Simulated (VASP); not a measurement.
# F (Fd-3m) in VASP: vibrations by perturbation theory with PBE

Aim: the vibrations by perturbation theory of F with PBE.

All numbers are computed with VASP 6.6.1; they aren't measurements. Logs are shortened: lines on timing, memory, paths and dates and some standing lists are left out, and cuts for length are marked.

## Step 1: The cell of the first run

The structure is cubic, space group Fd-3m (No. 227). Conventional cell: a = 4.877 Å, b = 4.877 Å, c = 4.877 Å, α = 90.00°, β = 90.00°, γ = 90.00°. F (site symmetry -43m) has 4 F at 2.11 Å within 2.8 Å.

## Step 2: Vibrations by perturbation theory, PBE

File INCAR:

```
SYSTEM = F
PREC     = Accurate       ! precision mode
ENCUT    = 600            ! plane-wave cutoff, eV
EDIFF    = 1E-8           ! SCF threshold, eV
ISMEAR   = -1             ! smearing method
SIGMA    = 0.1            ! smearing width, eV
LREAL    = .False.        ! projectors in reciprocal space
LASPH    = .True.         ! aspherical terms in the spheres
NELM     = 120            ! most SCF steps
ALGO     = Normal         ! electronic algorithm
ISIF     = 2              ! what is computed and relaxed
LWAVE    = .False.        ! write WAVECAR
LCHARG   = .True.         ! write CHGCAR
GGA      = PE             ! functional
NBANDS   = 14             ! bands
IBRION   = 8              ! ionic algorithm
NSW      = 1              ! ionic steps
GGA_COMPAT= .False.
```

File KPOINTS:

```
Automatic mesh
0
Gamma
  4 4 4
  0 0 0
```

File POSCAR:

```
F
1.0
    0.0000000000      2.4386100000      2.4386100000
    2.4386100000      0.0000000000      2.4386100000
    2.4386100000      2.4386100000      0.0000000000
F
2
Direct
    0.0000000000      0.0000000000      0.0000000000
    0.2500000000      0.2500000000      0.2500000000
```

Potentials or basis: VASP PAW PBE potentials, release 64 (F).

Launch:

```bash
$ cat potpaw_PBE.64/F/POTCAR > POTCAR
$ mpirun -np 1 vasp_std > vasp.out
```

OUTCAR:

```text
SYSTEM = F
   PREC = Accurate
   ENCUT = 600
   EDIFF = 1E-8
   ISMEAR = -1
   LREAL = .False.
   LASPH = .True.
   NELM = 120
   ISIF = 2
   GGA = PE
   IBRION = 8
   NSW = 1

 ion  position               nearest neighbor table
   1  0.000  0.000  0.000-
   2  0.250  0.250  0.250-

  LATTYP: Found a face centered cubic cell.
 ALAT       =     4.8772200000

  Lattice vectors:

 A1 = (   0.0000000000,   2.4386100000,   2.4386100000)
 A2 = (   2.4386100000,   0.0000000000,   2.4386100000)
 A3 = (   2.4386100000,   2.4386100000,   0.0000000000)

Analysis of symmetry for initial positions (statically):
=====================================================================
 Subroutine PRICEL returns:
 Original cell was already a primitive cell.

 Routine SETGRP: Setting up the symmetry group for a
 face centered cubic supercell.

 Subroutine GETGRP returns: Found 48 space group operations
 (whereof 24 operations were pure point group operations)
 out of a pool of 48 trial point group operations.

The static configuration has the point symmetry T_d .
 The point group associated with its full space group is O_h .

Analysis of symmetry for dynamics (positions and initial velocities):
=====================================================================
 Subroutine PRICEL returns:
 Original cell was already a primitive cell.

 Routine SETGRP: Setting up the symmetry group for a
 face centered cubic supercell.

 Subroutine GETGRP returns: Found 48 space group operations
 (whereof 24 operations were pure point group operations)
 out of a pool of 48 trial point group operations.

The dynamic configuration has the point symmetry T_d .
 The point group associated with its full space group is O_h .

 Subroutine INISYM returns: Found 48 space group operations
 (whereof 24 operations are pure point group operations),
 and found     1 'primitive' translations

----------------------------------------------------------------------------------------

                                     Primitive cell

  volume of cell :      29.0039

  direct lattice vectors                    reciprocal lattice vectors
     0.000000000  2.438610000  2.438610000    -0.205034835  0.205034835  0.205034835
     2.438610000  0.000000000  2.438610000     0.205034835 -0.205034835  0.205034835
     2.438610000  2.438610000  0.000000000     0.205034835  0.205034835 -0.205034835

  length of vectors
     3.448715335  3.448715335  3.448715335     0.355130752  0.355130752  0.355130752

  position of ions in fractional coordinates (direct lattice)
     0.000000000  0.000000000  0.000000000
     0.250000000  0.250000000  0.250000000

  ion indices of the primitive-cell ions
   primitive index   ion index
                 1           1
                 2           2

----------------------------------------------------------------------------------------

 KPOINTS: Automatic mesh

Automatic generation of k-mesh.
 Grid dimensions read from file:
 generate k-points for:    4    4    4

 Generating k-lattice:

  Cartesian coordinates                     Fractional coordinates (reciprocal lattice)
    -0.051258709  0.051258709  0.051258709     0.250000000  0.000000000  0.000000000
     0.051258709 -0.051258709  0.051258709     0.000000000  0.250000000  0.000000000
     0.051258709  0.051258709 -0.051258709     0.000000000  0.000000000  0.250000000

  Length of vectors
     0.088782688  0.088782688  0.088782688

  Shift w.r.t. Gamma in fractional coordinates (k-lattice)
     0.000000000  0.000000000  0.000000000

 Subroutine IBZKPT returns following result:
 ===========================================

 Found      8 irreducible k-points:

 Following reciprocal coordinates:
            Coordinates               Weight
  0.000000  0.000000  0.000000      1.000000
  0.250000  0.000000  0.000000      8.000000
  0.500000  0.000000  0.000000      4.000000
  0.250000  0.250000  0.000000      6.000000
  0.500000  0.250000  0.000000     24.000000
 -0.250000  0.250000  0.000000     12.000000
  0.500000  0.500000  0.000000      3.000000
 -0.250000  0.500000  0.250000      6.000000
[... 19 lines left out ...]
   LREAL  =      F    real-space projection
   EDIFFG = 0.1E-06   stopping-criterion for IOM
   NSW    =      1    number of steps for IOM
   IBRION =      8    ionic relax: 0-MD 1-quasi-New 2-CG
   NFREE  =      0    steps in history (QN), initial steepest desc. (CG)
   ISIF   =      2    stress and relaxation
   ISYM   =      2    0-nonsym 1-usesym 2-fastsym
   POTIM  = 0.5000    time-step for ionic-motion
   TEBEG  =    0.0;   TEEND  =   0.0 temperature during run
   PSTRESS=    0.0 pullay stress
   NELECT =      14.0000    total number of electrons
   NUPDOWN=      -1.0000    fix difference up-down
   EMIN   =  10.00;   EMAX   =-10.00  energy-range for DOS
   EFERMI =   0.00;   METHOD = LEGACY
   ISMEAR =    -1;   SIGMA  =   0.10  broadening in eV -4-tet -1-fermi 0-gaus
   EFERMI_NEDOS =   21; number of points for ismear=-14 and -15
   IALGO  =     38    algorithm
   IMIX   =      4    mixing-type and parameters
     AMIX     =   0.40;   BMIX     =  1.00
     AMIX_MAG =   1.60;   BMIX_MAG =  1.00
  volume/ion in A,a.u.               =      14.50        97.86
  Fermi-wavevector in a.u.,A,eV,Ry     =   1.284198  2.426781 22.438229  1.649163
  Thomas-Fermi vector in A             =   2.416405
   LORBIT       =      0    0 simple, 1 ext, 2 COOP (PROOUT), +10 PAW based schemes
   GGA     = PE    functional components
   LHFCALC =     F    Hartree Fock is set to
   AEXX    =    0.0000 exact exchange contribution
   IVDW    =     0    specifies the selected vdW correction
   LEPSILON=     F    determine dielectric tensor
   LRPA    =     F    only Hartree local field effects (RPA)
 non-spin polarized calculation
  energy-cutoff  :      600.00
  volume of cell :       29.00
 maximum number of plane-waves:       982
   NGX = 13   NGY = 13   NGZ = 13

--------------------------------------- Ionic step        1  -------------------------------------------

 number of electron      14.0000016 magnetization

 Free energy of the ion-electron system (eV)
  ---------------------------------------------------
  ext. energy  EPLUGINS =         0.00000000
  ---------------------------------------------------
  free energy    TOTEN  =        -2.00557374 eV

  energy without entropy =       -1.83212135  energy(sigma->0) =       -1.91884754

 E-fermi :  -4.9647     XC(G=0):  -8.1111

 val. band max:       -5.1005859814   @ k =   0.2500   0.2500   0.0000
 cond. band min:      -4.9238755997   @ k =   0.5000   0.2500   0.0000
 fundamental gap:      0.1767103817
 Fermi energy:        -4.9647164309

 k-point     1 :       0.0000    0.0000    0.0000
  band No.  band energies     occupation
      1     -26.9092      2.00000
      2     -24.1406      2.00000
      3      -7.4231      2.00000
      4      -7.4231      2.00000
      5      -7.4231      2.00000
      6      -5.6552      1.99800
      7      -5.6552      1.99800
      8      -5.6552      1.99800
      9       5.0235      0.00000
     10      19.2531      0.00000
     11      19.2531      0.00000
     12      19.2531      0.00000
     13      20.5148      0.00000
     14      20.5149      0.00000
[... 105 lines left out ...]
      1     -25.5686      2.00000
      2     -25.5686      2.00000
      3      -8.5179      2.00000
      4      -8.5179      2.00000
      5      -6.5465      2.00000
      6      -6.5465      2.00000
      7      -4.7660      0.24111
      8      -4.7660      0.24111
      9      10.0550      0.00000
     10      10.0550      0.00000
     11      15.4622      0.00000
     12      15.4622      0.00000
     13      22.0206      0.00000
     14      22.0206      0.00000

------------------------ aborting loop because EDIFF is reached ----------------------------------------

  FORCE on cell =-STRESS in cart. coord.  units (eV):
  Direction    XX          YY          ZZ          XY          YZ          ZX
  --------------------------------------------------------------------------------------
  -------------------------------------------------------------------------------------
  Total       -0.0189584     -0.0189584     -0.0189584     -0.0000000      0.0000000      0.0000000
  in kB       -1.0472623     -1.0472623     -1.0472623     -0.0000000      0.0000000      0.0000000
  external PRESSURE =      -1.0472623 kB  Pullay stress =       0.0000000 kB

 VOLUME and BASIS-vectors are now :
 -----------------------------------------------------------------------------
  energy-cutoff  :      600.00
  volume of cell :       29.00
      direct lattice vectors                 reciprocal lattice vectors
     0.000000000  2.438610000  2.438610000    -0.205034835  0.205034835  0.205034835
     2.438610000  0.000000000  2.438610000     0.205034835 -0.205034835  0.205034835
     2.438610000  2.438610000  0.000000000     0.205034835  0.205034835 -0.205034835

 POSITION                                       TOTAL-FORCE (eV/Angst)
 -----------------------------------------------------------------------------------
      0.00000      0.00000      0.00000         0.000000      0.000000      0.000000
      1.21931      1.21931      1.21931        -0.000000     -0.000000     -0.000000
 -----------------------------------------------------------------------------------
    total drift:                                0.000000      0.000000      0.000000

  FREE ENERGIE OF THE ION-ELECTRON SYSTEM (eV)
  ---------------------------------------------------
  free  energy   TOTEN  =        -2.0055737367 eV

  energy  without entropy=       -1.8321213484  energy(sigma->0) =       -1.91884754

[... ionic steps 2 to 3 ...]

--------------------------------------- Ionic step        4  -------------------------------------------

 Free energy of the ion-electron system (eV)
  ---------------------------------------------------
  ---------------------------------------------------
  free energy    TOTEN  =        -0.54130167 eV

  energy without entropy =       -0.54130167

------------------------ aborting loop because EDIFF is reached ----------------------------------------

 INTERNAL STRAIN TENSOR  FOR ION    1  DIRECTION 1   (eV/Angst):
 -----------------------------------------------------------------------------
    -0.03917  0.00000 -0.00000
    -0.00000  0.01998 -4.20234
     0.00000 -4.20234  0.01998

 INTERNAL STRAIN TENSOR FOR ION    2 for displacements in x,y,z  (eV/Angst):
          X           Y           Z          XY          YZ          ZX
  --------------------------------------------------------------------------------
  x     0.00000     0.00000     0.00000     0.00000     4.20234    -0.00000
  y     0.00000    -0.00000     0.00000     0.00000     0.00000     4.20234
  z     0.00000     0.00000     0.00000     4.20234     0.00000     0.00000

 SECOND DERIVATIVES (NOT SYMMETRIZED)
 ------------------------------------
               1X          1Y          1Z          2X          2Y          2Z
  1X     6.958678    0.000000    0.000000   -6.958678    0.000000    0.000000
  1Y     0.000000    6.958678    0.000000    0.000000   -6.958678    0.000000
  1Z     0.000000    0.000000    6.958678    0.000000    0.000000   -6.958678
  2X    -6.958678    0.000000    0.000000    6.958678    0.000000    0.000000
  2Y     0.000000   -6.958678    0.000000    0.000000    6.958678    0.000000
  2Z     0.000000    0.000000   -6.958678    0.000000    0.000000    6.958678

 Eigenvectors and eigenvalues of the dynamical matrix
 ----------------------------------------------------

   1 f  =    0.000000 THz     0.000001 2PiTHz    0.000007 cm-1     0.000001 meV
             X         Y         Z           dx          dy          dz
      0.000000  0.000000  0.000000     0.000000    0.353593   -0.612350
      1.219305  1.219305  1.219305     0.000000    0.353593   -0.612350
[... 21 lines left out ...]
   6 f/i=   13.380587 THz    84.072706 2PiTHz  446.328329 cm-1    55.337635 meV
             X         Y         Z           dx          dy          dz
      0.000000  0.000000  0.000000     0.000000   -0.112830    0.698047
      1.219305  1.219305  1.219305     0.000000    0.112830   -0.698047

--------------------------------------------------------------------------------------------------------

 ELASTIC MODULI CONTR FROM IONIC RELAXATION (kBar)
 Direction    XX          YY          ZZ          XY          YZ          ZX
 --------------------------------------------------------------------------------
 XX           0.0000      0.0000      0.0000      0.0000      0.0000      0.0000
 YY           0.0000      0.0000      0.0000      0.0000      0.0000      0.0000
 ZZ           0.0000      0.0000      0.0000      0.0000      0.0000      0.0000
 XY           0.0000      0.0000      0.0000      0.0000      0.0000      0.0000
 YZ           0.0000      0.0000      0.0000      0.0000      0.0000      0.0000
 ZX           0.0000      0.0000      0.0000      0.0000      0.0000      0.0000
 --------------------------------------------------------------------------------
```

Wall time 27 s (1 thread of Intel Xeon 8481C, shared host); peak memory 0.16 GiB.

Results:

```
Highest phonon frequency at Γ : 0 cm⁻¹
Most unstable mode            : 446i cm⁻¹
```

Phonon frequencies in cm⁻¹ (negative: imaginary):
```
              q point           frequencies
(0.000, 0.000, 0.000)  -446 -446 -446 0 0 0
```

Caveat: the k points lie up to 0.56 Å⁻¹ apart; some modes are imaginary; the nearest neighbours stand farther apart than a usual bond.
